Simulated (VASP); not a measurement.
Set up this calculation in VASP 6.6.1, as the native input.

| Item | Value |
| --- | --- |
| Task | single point |
| Functional | PBE |
| Potentials or basis | VASP PAW PBE potentials, release 64 (Mg, Zn, Te, S) |
| Cutoff | 600 eV |
| k mesh | 4 × 4 × 2 |
| Occupations | gaussian, width 0.15 eV |
| Spin | no spin polarisation |
| Dipole correction | no |
| Further INCAR settings | ALGO = Normal; EDIFF = 1e-06; NBANDS = 26 |

The structure of Mg2ZnTeS2 lies in POSCAR:

```
Mg2ZnTeS2
1.0
    4.1386973170      0.0000000000      0.0000000000
   -2.0693486585      3.5842170151      0.0000000000
    0.0000000000      0.0000000000     10.2483662315
Mg Zn Te S
2 1 1 2
Direct
    0.3333333333      0.6666666667      0.3584039671
    0.6666666667      0.3333333333      0.6707606267
    0.0000000000      0.0000000000     -0.0228918448
    0.0000000000      0.0000000000      0.2349417870
    0.6666666667      0.3333333333      0.9111948291
    0.3333333333      0.6666666667      0.5975906348
```

These files were run (other wordings do the same):

INCAR

```
SYSTEM = Mg2ZnTeS2
PREC     = Accurate       ! precision mode
ENCUT    = 600            ! plane-wave cutoff, eV
EDIFF    = 1E-6           ! SCF threshold, eV
ISMEAR   = 0              ! smearing method
SIGMA    = 0.15           ! smearing width, eV
LREAL    = .FALSE.        ! projectors in reciprocal space
LASPH    = .TRUE.         ! aspherical terms in the spheres
NELM     = 120            ! most SCF steps
ALGO     = Normal         ! electronic algorithm
ISIF     = 2              ! what is computed and relaxed
LWAVE    = .FALSE.        ! write WAVECAR
LCHARG   = .FALSE.        ! write CHGCAR
GGA      = PE             ! functional
NBANDS   = 26             ! bands
GGA_COMPAT= .FALSE.
```

KPOINTS

```
Automatic mesh
0
G
  4 4 2
  0 0 0
```

Potentials or basis: VASP PAW PBE potentials, release 64 (Mg, Zn, Te, S).

Command:

```sh
$ cat potpaw_PBE.64/Mg/POTCAR potpaw_PBE.64/Zn/POTCAR potpaw_PBE.64/Te/POTCAR potpaw_PBE.64/S/POTCAR > POTCAR
$ mpirun -np 1 vasp_std > vasp.out
```

Results of the run:

* Pressure: 0.1 GPa
* Largest force: 0.087 eV/Å
* Band gap on the k mesh: 0.45 eV

Caveat: the k points lie up to 0.44 Å⁻¹ apart; semilocal functionals underestimate gaps, and a narrow one can read as zero; spin-orbit coupling is left out, which moves the levels of the heavy elements.

Run time: 69 s on 1 thread of Intel Xeon 8481C (shared host), peak memory 0.34 GiB.
